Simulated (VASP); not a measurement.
# Te2Mo (P1) in VASP: notebook

Te2Mo is run at these levels: PBE+D3(BJ); tasks: single point.

Program: VASP 6.6.1. These are calculated values, not measurements. Logs are shortened: lines on timing, memory, paths and dates and some standing lists are left out, and cuts for length are marked.

## Step 1: The cell of the first run

The typed cell holds 6 atoms: a = 3.497 Å, b = 3.497 Å, c = 13.710 Å, α = 90.00°, β = 90.00°, γ = 120.00°.

## Step 2: Single point, PBE+D3(BJ)

File INCAR:

```
SYSTEM = Te2Mo
PREC     = Accurate       ! precision mode
ENCUT    = 500            ! plane-wave cutoff, eV
EDIFF    = 1E-6           ! SCF threshold, eV
ISMEAR   = 0              ! smearing method
SIGMA    = 0.05           ! smearing width, eV
LREAL    = .FALSE.        ! projectors in reciprocal space
LASPH    = .TRUE.         ! aspherical terms in the spheres
NELM     = 120            ! most SCF steps
ALGO     = Normal         ! electronic algorithm
ISIF     = 2              ! what is computed and relaxed
LWAVE    = .FALSE.        ! write WAVECAR
LCHARG   = .FALSE.        ! write CHGCAR
GGA      = PE             ! functional
IVDW     = 12             ! dispersion correction
NBANDS   = 35             ! bands
GGA_COMPAT= .FALSE.
```

File KPOINTS:

```
regular mesh
0
G
  9 9 2
  0 0 0
```

File POSCAR:

```
Te2Mo
1.0
    3.4971168434      0.0000000000      0.0000000000
   -1.7485584217      3.0285920264      0.0000000000
    0.0000000000      0.0000000000     13.7100447864
Te Mo
4 2
Direct
    0.3333333333      0.6666666667      0.1174002796
    0.4493447887      0.3333333333      0.6175370250
    0.6666666667      0.3333333333      0.8825997204
    0.3333333333      0.6666666667      0.3824629750
    0.3333333333      0.6666666667      0.7500692155
    0.6666666667      0.3333333333      0.2499307845
```

Potentials or basis: VASP PAW PBE potentials, release 64 (Te, Mo_sv).

The run is started by

```bash
$ cat potpaw_PBE.64/Te/POTCAR potpaw_PBE.64/Mo_sv/POTCAR > POTCAR
$ mpirun -np 1 vasp_std > vasp.out
```

OUTCAR:

```text
SYSTEM = Te2Mo
   PREC = Accurate
   ENCUT = 500
   EDIFF = 1E-6
   ISMEAR = 0
   LREAL = .FALSE.
   LASPH = .TRUE.
   NELM = 120
   ISIF = 2
   GGA = PE
   IVDW = 12
 IVDW          = 12

 ion  position               nearest neighbor table
   1  0.333  0.667  0.117-   6 2.72   6 2.72   6 2.72   4 3.63
   2  0.449  0.333  0.618-   5 2.30   5 2.82   5 3.26   4 3.52
   3  0.667  0.333  0.883-   5 2.72   5 2.72   5 2.72
   4  0.333  0.667  0.382-   6 2.72   6 2.72   6 2.72   2 3.52   1 3.63
   5  0.333  0.667  0.750-   2 2.30   3 2.72   3 2.72   3 2.72   2 2.82   2 3.26
   6  0.667  0.333  0.250-   1 2.72   1 2.72   1 2.72   4 2.72   4 2.72   4 2.72

  LATTYP: Found a hexagonal cell.
 ALAT       =     3.4971168434
 C/A-ratio  =     3.9203851059

  Lattice vectors:

 A1 = (   3.4971168434,   0.0000000000,   0.0000000000)
 A2 = (  -1.7485584217,   3.0285920264,   0.0000000000)
 A3 = (   0.0000000000,   0.0000000000,  13.7100447864)

Analysis of symmetry for initial positions (statically):
=====================================================================
 Subroutine PRICEL returns:
 Original cell was already a primitive cell.

 Routine SETGRP: Setting up the symmetry group for a
 hexagonal supercell.

 Subroutine GETGRP returns: Found  1 space group operations
 (whereof  1 operations were pure point group operations)
 out of a pool of 24 trial point group operations.

The static configuration has the point symmetry C_1 .

Analysis of symmetry for dynamics (positions and initial velocities):
=====================================================================
 Subroutine PRICEL returns:
 Original cell was already a primitive cell.

 Routine SETGRP: Setting up the symmetry group for a
 hexagonal supercell.

 Subroutine GETGRP returns: Found  1 space group operations
 (whereof  1 operations were pure point group operations)
 out of a pool of 24 trial point group operations.

The dynamic configuration has the point symmetry C_1 .

 Subroutine INISYM returns: Found  1 space group operations
 (whereof  1 operations are pure point group operations),
 and found     1 'primitive' translations

----------------------------------------------------------------------------------------

[... 100 lines left out ...]
   EDIFF  = 0.1E-05   stopping-criterion for ELM
   LREAL  =      F    real-space projection
   EDIFFG = 0.1E-04   stopping-criterion for IOM
   NSW    =      0    number of steps for IOM
   IBRION =     -1    ionic relax: 0-MD 1-quasi-New 2-CG
   NFREE  =      0    steps in history (QN), initial steepest desc. (CG)
   ISIF   =      2    stress and relaxation
   ISYM   =      2    0-nonsym 1-usesym 2-fastsym
   POTIM  = 0.5000    time-step for ionic-motion
   TEBEG  =    0.0;   TEEND  =   0.0 temperature during run
   PSTRESS=    0.0 pullay stress
   NELECT =      52.0000    total number of electrons
   NUPDOWN=      -1.0000    fix difference up-down
   EMIN   =  10.00;   EMAX   =-10.00  energy-range for DOS
   EFERMI =   0.00;   METHOD = LEGACY
   ISMEAR =     0;   SIGMA  =   0.05  broadening in eV -4-tet -1-fermi 0-gaus
   EFERMI_NEDOS =   21; number of points for ismear=-14 and -15
   IALGO  =     38    algorithm
   IMIX   =      4    mixing-type and parameters
     AMIX     =   0.40;   BMIX     =  1.00
     AMIX_MAG =   1.60;   BMIX_MAG =  1.00
  volume/ion in A,a.u.               =      24.20       163.32
  Fermi-wavevector in a.u.,A,eV,Ry     =   1.162553  2.196906 18.388668  1.351529
  Thomas-Fermi vector in A             =   2.299113
   LORBIT       =      0    0 simple, 1 ext, 2 COOP (PROOUT), +10 PAW based schemes
   GGA     = PE    functional components
   LHFCALC =     F    Hartree Fock is set to
   AEXX    =    0.0000 exact exchange contribution
   IVDW    =    12    specifies the selected vdW correction
   LEPSILON=     F    determine dielectric tensor
   LRPA    =     F    only Hartree local field effects (RPA)
 non-spin polarized calculation
 Gauss-broadening in eV      SIGMA  =   0.05
  energy-cutoff  :      500.00
  volume of cell :      145.21
 maximum number of plane-waves:      3723
 NGX is ok and might be reduce to    28

 number of electron      51.9999998 magnetization

 Free energy of the ion-electron system (eV)
  ---------------------------------------------------
  ext. energy  EPLUGINS =         0.00000000
  ---------------------------------------------------
  free energy    TOTEN  =       -34.11077782 eV

  energy without entropy =      -34.10947694  energy(sigma->0) =      -34.11012738

 E-fermi :   9.2620     XC(G=0): -10.6250

 val. band max:        9.2583763355   @ k =  -0.4444   0.2222   0.0000
 cond. band min:       9.3068744694   @ k =   0.3333  -0.1111   0.0000
 fundamental gap:      0.0484981339
 Fermi energy:         9.2619709670

 k-point     1 :       0.0000    0.0000    0.0000
  band No.  band energies     occupation
      1     -52.2060      2.00000
      2     -52.0906      2.00000
      3     -26.4642      2.00000
      4     -26.3861      2.00000
      5     -26.2444      2.00000
      6     -26.2385      2.00000
[... 901 lines left out ...]
     34      12.9402      0.00000
     35      13.1344      0.00000

 [... further k-points ...]

------------------------ aborting loop because EDIFF is reached ----------------------------------------

 Edisp (eV)   -3.32311

 E8    (eV) :    -1.5320

  FORCE on cell =-STRESS in cart. coord.  units (eV):
  Direction    XX          YY          ZZ          XY          YZ          ZX
  --------------------------------------------------------------------------------------
  -------------------------------------------------------------------------------------
  Total       0.70814     2.59595     8.69814    -2.54819     4.84756    -6.40089
  in kB       7.81340    28.64286    95.97263   -28.11589    53.48644   -70.62548
  external pressure =       44.14 kB  Pullay stress =        0.00 kB

 VOLUME and BASIS-vectors are now :
 -----------------------------------------------------------------------------
  energy-cutoff  :      500.00
  volume of cell :      145.21
      direct lattice vectors                 reciprocal lattice vectors
     3.497116843  0.000000000  0.000000000     0.285949839  0.165093217  0.000000000
    -1.748558422  3.028592026  0.000000000     0.000000000  0.330186434  0.000000000
     0.000000000  0.000000000 13.710044786     0.000000000  0.000000000  0.072939222

 POSITION                                       TOTAL-FORCE (eV/Angst)
 -----------------------------------------------------------------------------------
     -0.00000      2.01906      1.60956         0.015093     -0.004566     -0.025702
      0.98856      1.00953      8.46646         4.089980     -2.524797     -4.485599
      1.74856      1.00953     12.10048         0.065383      0.301100      0.157401
     -0.00000      2.01906      5.24358        -0.099690      0.044822     -0.056515
     -0.00000      2.01906     10.28348        -4.015829      2.168711      4.392343
      1.74856      1.00953      3.42656        -0.054938      0.014729      0.018072
 -----------------------------------------------------------------------------------
    total drift:                                0.000233     -0.000192     -0.000053

  FREE ENERGIE OF THE ION-ELECTRON SYSTEM (eV)
  ---------------------------------------------------
  free  energy   TOTEN  =       -37.4338922641 eV

  energy  without entropy=      -37.4325913839  energy(sigma->0) =      -37.43324182
```

Run time: 14 min. Hardware: 1 thread of Oxide Virtual Turin-like, shared host; peak memory 0.44 GiB.

What came out:

* Free energy: -37.4339 eV
* Pressure: 4.4 GPa
* Largest force: 6.574 eV/Å
* Band gap on the k mesh: zero (filled and empty bands touch)
* Dispersion energy per atom: -0.554 eV

Forces in eV/Å, atoms in the order of the input:
```
Te   0.015 -0.005 -0.026
Te   4.090 -2.525 -4.486
Te   0.065  0.301  0.157
Te  -0.100  0.045 -0.057
Mo  -4.016  2.169  4.392
Mo  -0.055  0.015  0.018
```

Caveat: the stress differs along the axes, from 1 to 10 GPa; spin-orbit coupling is left out, which moves the levels of the heavy elements; forces of over 1 eV/Å act on the atoms, so gaps and moduli don't describe the material at rest.

## Step 3: Single point, PBE+D3(BJ)

File INCAR:

```
SYSTEM = Te2Mo
PREC = Accurate
ENCUT = 500
EDIFF = 1E-6
ISMEAR = -5
SIGMA = 0.05
LREAL = .False.
LASPH = .True.
NELM = 120
ALGO = Normal
ISIF = 2
LWAVE = .False.
LCHARG = .False.
GGA = PE
IVDW = 12
NBANDS = 35
GGA_COMPAT = .False.
```

File KPOINTS:

```
Automatic mesh
0
Gamma
  9 9 2
  0 0 0
```

POSCAR, as its differences from that of step 2:

```diff
@@ -9,3 +9,3 @@
     0.3333333333      0.6666666667      0.1174002796
-    0.4493447887      0.3333333333      0.6175370250
+    0.4493447887      0.3333333333      0.5343863119
     0.6666666667      0.3333333333      0.8825997204
```

Potentials or basis: VASP PAW PBE potentials, release 64 (Te, Mo_sv).

The run is started by

```bash
$ cat potpaw_PBE.64/Te/POTCAR potpaw_PBE.64/Mo_sv/POTCAR > POTCAR
$ mpirun -np 1 vasp_std > vasp.out
```

It took 14 min on 1 thread of Oxide Virtual Turin-like, shared host; peak memory 0.44 GiB.

It converged, with:

```
Free energy                : -35.5069 eV
Pressure                   : 0.8 GPa
Largest force              : 6.309 eV/Å
Band gap on the k mesh     : zero (bands 26 and 27 overlap by 0.40 eV)
Dispersion energy per atom : -0.590 eV
```

Forces on the atoms (eV/Å):
```
Te   0.014  0.013 -0.029
Te   1.098 -0.989  6.134
Te   0.008  0.014 -0.950
Te  -1.335  1.109 -4.096
Mo   0.095 -0.170 -0.794
Mo   0.120  0.022 -0.265
```

Stress tensor (GPa, compression positive):
```
-0.52 -1.30  2.81
-1.30 -0.28 -3.27
 2.81 -3.27  3.23
```

Levels at points of the mesh, in eV from the Fermi level:
```tsv
k point	band 23	band 24	band 25	band 26	band 27	band 28	band 29	band 30
(0.00, 0.00, 0.00)	-0.47	-0.15	-0.06	0.21	0.62	1.00	2.18	2.31
(0.00, 0.00, 0.50)	-0.38	-0.18	-0.06	0.09	0.49	1.00	2.17	2.34
```

Caveat: spin-orbit coupling is left out, which moves the levels of the heavy elements; forces of over 1 eV/Å act on the atoms, so gaps and moduli don't describe the material at rest; tetrahedron occupations give inexact forces and stress in metals.

## Step 4: Single point, PBE+D3(BJ) (atom 2 (Te) moved by -0.380 Å along [1 0 0] and -0.380 Å along [0 0 1])

File INCAR:

```
SYSTEM = Te2Mo
PREC = Accurate ; ENCUT = 500
EDIFF = 1E-6 ; ISMEAR = 0
SIGMA = 0.05 ; LREAL = .FALSE.
LASPH = .TRUE. ; NELM = 120
ALGO = Normal ; ISIF = 2
LWAVE = .FALSE. ; LCHARG = .TRUE.
GGA = PE ; IVDW = 12
LELF = .TRUE. ; LVHAR = .TRUE.
NBANDS = 35 ; GGA_COMPAT = .FALSE.
```

File KPOINTS:

```
Automatic mesh
0
G
  9 9 2
  0 0 0
```

POSCAR, as its differences from that of step 3:

```diff
@@ -9,3 +9,3 @@
     0.3333333333      0.6666666667      0.1174002796
-    0.4493447887      0.3333333333      0.5343863119
+    0.5580057277      0.3333333333      0.5898201206
     0.6666666667      0.3333333333      0.8825997204
```

Potentials or basis: VASP PAW PBE potentials, release 64 (Te, Mo_sv).

The run is started by

```bash
$ cat potpaw_PBE.64/Te/POTCAR potpaw_PBE.64/Mo_sv/POTCAR > POTCAR
$ mpirun -np 1 vasp_std > vasp.out
```

OUTCAR:

```text
SYSTEM = Te2Mo
   PREC = Accurate
   ENCUT = 500
   EDIFF = 1E-6
   ISMEAR = 0
   LREAL = .FALSE.
   LASPH = .TRUE.
   NELM = 120
   ISIF = 2
   GGA = PE
   IVDW = 12
 IVDW          = 12

 ion  position               nearest neighbor table
   1  0.333  0.667  0.117-   6 2.72   6 2.72   6 2.72   4 3.63
   2  0.558  0.333  0.590-   5 2.78   5 3.01   5 3.22   4 3.31   4 3.51
   3  0.667  0.333  0.883-   5 2.72   5 2.72   5 2.72
   4  0.333  0.667  0.382-   6 2.72   6 2.72   6 2.72   2 3.31   2 3.51   1 3.63
   5  0.333  0.667  0.750-   3 2.72   3 2.72   3 2.72   2 2.78   2 3.01   2 3.22
   6  0.667  0.333  0.250-   1 2.72   1 2.72   1 2.72   4 2.72   4 2.72   4 2.72

  LATTYP: Found a hexagonal cell.
 ALAT       =     3.4971168434
 C/A-ratio  =     3.9203851059

  Lattice vectors:

 A1 = (   3.4971168434,   0.0000000000,   0.0000000000)
 A2 = (  -1.7485584217,   3.0285920264,   0.0000000000)
 A3 = (   0.0000000000,   0.0000000000,  13.7100447864)

Analysis of symmetry for initial positions (statically):
=====================================================================
 Subroutine PRICEL returns:
 Original cell was already a primitive cell.
[... 183 lines left out ...]
 fundamental gap:      0.1894398990
 Fermi energy:         8.9775693139

 k-point     1 :       0.0000    0.0000    0.0000
  band No.  band energies     occupation
      1     -52.2768      2.00000
      2     -52.1919      2.00000
      3     -26.4534      2.00000
      4     -26.3598      2.00000
      5     -26.3163      2.00000
      6     -26.3150      2.00000
[... 901 lines left out ...]
     34      12.5371      0.00000
     35      12.9978      0.00000

 [... further k-points ...]

------------------------ aborting loop because EDIFF is reached ----------------------------------------

 Edisp (eV)   -3.32075

 E8    (eV) :    -1.5295

  FORCE on cell =-STRESS in cart. coord.  units (eV):
  Direction    XX          YY          ZZ          XY          YZ          ZX
  --------------------------------------------------------------------------------------
  -------------------------------------------------------------------------------------
  Total      -1.87251    -1.73968    -4.38263    -0.04946     0.27501    -1.19281
  in kB     -20.66065   -19.19511   -48.35656    -0.54577     3.03441   -13.16111
  external pressure =      -29.40 kB  Pullay stress =        0.00 kB

 VOLUME and BASIS-vectors are now :
 -----------------------------------------------------------------------------
  energy-cutoff  :      500.00
  volume of cell :      145.21
      direct lattice vectors                 reciprocal lattice vectors
     3.497116843  0.000000000  0.000000000     0.285949839  0.165093217  0.000000000
    -1.748558422  3.028592026  0.000000000     0.000000000  0.330186434  0.000000000
     0.000000000  0.000000000 13.710044786     0.000000000  0.000000000  0.072939222

 POSITION                                       TOTAL-FORCE (eV/Angst)
 -----------------------------------------------------------------------------------
     -0.00000      2.01906      1.60956         0.010479     -0.001743     -0.023881
      1.36856      1.00953      8.08646         0.972473     -0.160345      2.432050
      1.74856      1.00953     12.10048         0.063452      0.049502     -0.461636
     -0.00000      2.01906      5.24358        -0.107883      0.023217     -0.316873
     -0.00000      2.01906     10.28348        -0.894127      0.081116     -1.653595
      1.74856      1.00953      3.42656        -0.044393      0.008255      0.023935
 -----------------------------------------------------------------------------------
    total drift:                                0.000070     -0.000015      0.000119

  FREE ENERGIE OF THE ION-ELECTRON SYSTEM (eV)
  ---------------------------------------------------
  free  energy   TOTEN  =       -38.3846151021 eV

  energy  without entropy=      -38.3845853225  energy(sigma->0) =      -38.38460021
```

OSZICAR:

```text
N       E                     dE             d eps       ncg     rms          rms(c)
DAV:   1     0.387064812314E+03    0.38706E+03   -0.26529E+04  6540   0.130E+03
DAV:   2    -0.149765736861E+02   -0.40204E+03   -0.38957E+03  6956   0.316E+02
DAV:   3    -0.358777478155E+02   -0.20901E+02   -0.20332E+02  6966   0.628E+01
DAV:   4    -0.363652351943E+02   -0.48749E+00   -0.48530E+00  6826   0.949E+00
DAV:   5    -0.363750820940E+02   -0.98469E-02   -0.98442E-02  6934   0.146E+00    0.206E+01
DAV:   6    -0.356789165294E+02    0.69617E+00   -0.68019E+00  6207   0.135E+01    0.906E+00
DAV:   7    -0.359192988150E+02   -0.24038E+00   -0.95090E+00  6079   0.127E+01    0.697E+00
DAV:   8    -0.351022349742E+02    0.81706E+00   -0.30707E+00  6087   0.697E+00    0.327E+00
DAV:   9    -0.350670454269E+02    0.35190E-01   -0.36547E-01  6236   0.288E+00    0.171E+00
DAV:  10    -0.350693634988E+02   -0.23181E-02   -0.55344E-02  6633   0.104E+00    0.926E-01
DAV:  11    -0.350637638780E+02    0.55996E-02   -0.24147E-02  6203   0.823E-01    0.311E-01
DAV:  12    -0.350640759718E+02   -0.31209E-03   -0.21684E-03  7390   0.209E-01    0.250E-01
DAV:  13    -0.350639211175E+02    0.15485E-03   -0.31005E-04  6384   0.850E-02    0.151E-01
DAV:  14    -0.350638757245E+02    0.45393E-04   -0.11693E-04  6475   0.542E-02    0.708E-02
DAV:  15    -0.350638656954E+02    0.10029E-04   -0.46458E-05  6502   0.327E-02    0.298E-02
DAV:  16    -0.350638656907E+02    0.47366E-08   -0.27873E-06  5269   0.791E-03
   1 F= -.38384615E+02 E0= -.38384600E+02  d E =-.297796E-04
```

stdout:

```text
POSCAR found type information on POSCAR TeMo
 POSCAR found :  2 types and       6 ions
 scaLAPACK will be used
 LDA part: xc-table for (Slater+PW92), standard interpolation
 POSCAR, INCAR and KPOINTS ok, starting setup
 FFT: planning ... GRIDC
 FFT: planning ... GRID_SOFT
 FFT: planning ... GRID
 WAVECAR not read
 entering main loop
```

It took 14 min on 1 thread of Oxide Virtual Turin-like, shared host; peak memory 0.44 GiB.

Results:

| Quantity | Value |
| --- | --- |
| Free energy | -38.3846 eV |
| Pressure | -2.9 GPa |
| Largest force | 2.624 eV/Å |
| Band gap on the k mesh | 0.19 eV (least direct gap 0.67 eV) |
| Dispersion energy per atom | -0.553 eV |

Forces on the atoms (eV/Å):
```
Te   0.010 -0.002 -0.024
Te   0.972 -0.160  2.432
Te   0.063  0.050 -0.462
Te  -0.108  0.023 -0.317
Mo  -0.894  0.081 -1.654
Mo  -0.044  0.008  0.024
```

Caveat: the cell differs from its parent crystal (atom 2 (Te) moved by -0.380 Å along [1 0 0] and -0.380 Å along [0 0 1]); spin-orbit coupling is left out, which moves the levels of the heavy elements; forces of over 1 eV/Å act on the atoms, so gaps and moduli don't describe the material at rest. A k mesh can miss the band edges.

## Step 5: Overview

```csv
cell,smearing,gap on the mesh (eV),pressure (GPa),largest force (eV/Å)
"as given, atomic positions A",gaussian 0.05 eV,none,4.4,6.57
"as given, atomic positions B",tetrahedron,none,0.8,6.31
"as given, atomic positions C",gaussian 0.05 eV,0.19,-2.9,2.62
```

Alike in all rows: task single point; level PBE+D3(BJ); potentials or basis VASP PAW PBE potentials, release 64 (Te, Mo_sv); no spin polarisation; k mesh 9 × 9 × 2; cutoff (eV) 500.

Caveats: spin-orbit coupling is left out, which moves the levels of the heavy elements; forces of over 1 eV/Å act on the atoms, so gaps and moduli don't describe the material at rest; the stress differs along the axes, from 1 to 10 GPa (at least some runs); tetrahedron occupations give inexact forces and stress in metals (at least some runs).

Absolute energies hang on the potentials; compare differences alone.

The gap in the log of VASP goes by the Fermi energy; the results here count the filled bands.